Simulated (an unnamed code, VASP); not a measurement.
## Zr3TiC4 in VASP and in the unnamed code

File INCAR:

```
ALGO = Normal
EDIFF = 1E-7
ENCUT = 520
GGA = PE
ISIF = 2
ISMEAR = 0
ISPIN = 2
LASPH = True
LCHARG = False
LMAXMIX = 4
LORBIT = 11
LREAL = False
LWAVE = False
MAGMOM = 1 1 1 1 0 0 0 0
NBANDS = 46
NELM = 150
PREC = Accurate
SIGMA = 0.1
```

The input KPOINTS:

```
k-points
0
Gamma
  4 4 6
```

POSCAR

```
Zr3TiC4
1.0
    3.2688529000     -4.6215219000      0.0000000000
    3.2688529000      4.6215219000      0.0000000000
    0.0000000000      0.0000000000      3.2755689000
Zr Ti C
3 1 4
Direct
    0.0000000000      0.0000000000      0.0000000000
    0.0000000000      0.5000000000      0.5000000000
    0.5000000000      0.0000000000      0.5000000000
    0.5000000000      0.5000000000      0.0000000000
    0.2548180000      0.7451820000      0.0000000000
    0.7451820000      0.2548180000      0.0000000000
    0.2596580000      0.2596580000      0.5000000000
    0.7403420000      0.7403420000      0.5000000000
```

Input for the unnamed code:

```yaml
crystal:
  lattice:
    - [3.2688529, -4.6215219, 0.0]
    - [3.2688529, 4.6215219, 0.0]
    - [0.0, 0.0, 3.2755689]
  atoms:
    - { symbol: Zr, position: [0.0, 0.0, 0.0], spin: 1.0 }
    - { symbol: Zr, position: [0.0, 0.5, 0.5], spin: 1.0 }
    - { symbol: Zr, position: [0.5, 0.0, 0.5], spin: 1.0 }
    - { symbol: Ti, position: [0.5, 0.5, 0.0], spin: 1.0 }
    - { symbol: C, position: [0.254818, 0.745182, 0.0] }
    - { symbol: C, position: [0.745182, 0.254818, 0.0] }
    - { symbol: C, position: [0.259658, 0.259658, 0.5] }
    - { symbol: C, position: [0.740342, 0.740342, 0.5] }
basis:
  ecutwfc: 420
kpoints:
  mp_grid: { grid: [4, 4, 6] }
hamiltonian:
  xc: pbe
scf:
  occupations: { method: gaussian, width: 0.1 }
  lower_state_search: "off"
output:
  forces: true
  stress: true
  eigenvalues: true
  populations: true
magnetization:
  spin_polarized: true
```

Alike in both runs: task single point; functional PBE; k mesh 4 × 4 × 6; occupations gaussian, width 0.1 eV; collinear spin.

```csv
,VASP,unnamed code
version,VASP 6.6.1,unnamed code
potentials or method,"VASP PAW PBE potentials, release 64 (Zr_sv, Ti_sv, C)","scalar-relativistic, plane waves, PAW"
plane-wave cutoff (eV),520,420
valence electrons in the cell,64,64
```

The unnamed code gave:

* gap on the k mesh at the Fermi level (eV): none
* pressure (GPa): -0.1
* traceless stress, the component that is largest in VASP (GPa): -0.36
* rms of the force components (eV/Å): 0.004
* net moment per atom (μB): 0.00

Task: Estimate VASP's values.

Result: gap on the k mesh at the Fermi level (eV): none; pressure (GPa): 0.2; traceless stress, the component that is largest in VASP (GPa): -0.36; rms of the force components (eV/Å): 0.004; net moment per atom (μB): 0.00.

Atom by atom the forces differ by 0.000 eV/Å (rms over components). A gap of «none» marks a metal or a gap that the smearing closes. The unnamed code's warnings: seeded moment not kept.

Time and hardware:

- unnamed code: 9.9 s of wall time on 4 threads of an Arm Neoverse V1, started by `dft run input.yaml --threads 4 --pin off --max-ram 8192MiB --backend cpu --events-out ev --progress --plain --runs-dir out`.

Each run was timed once on a host shared with other jobs, which can slow it. A time includes anything else that the run computed. The unnamed code was a development build.
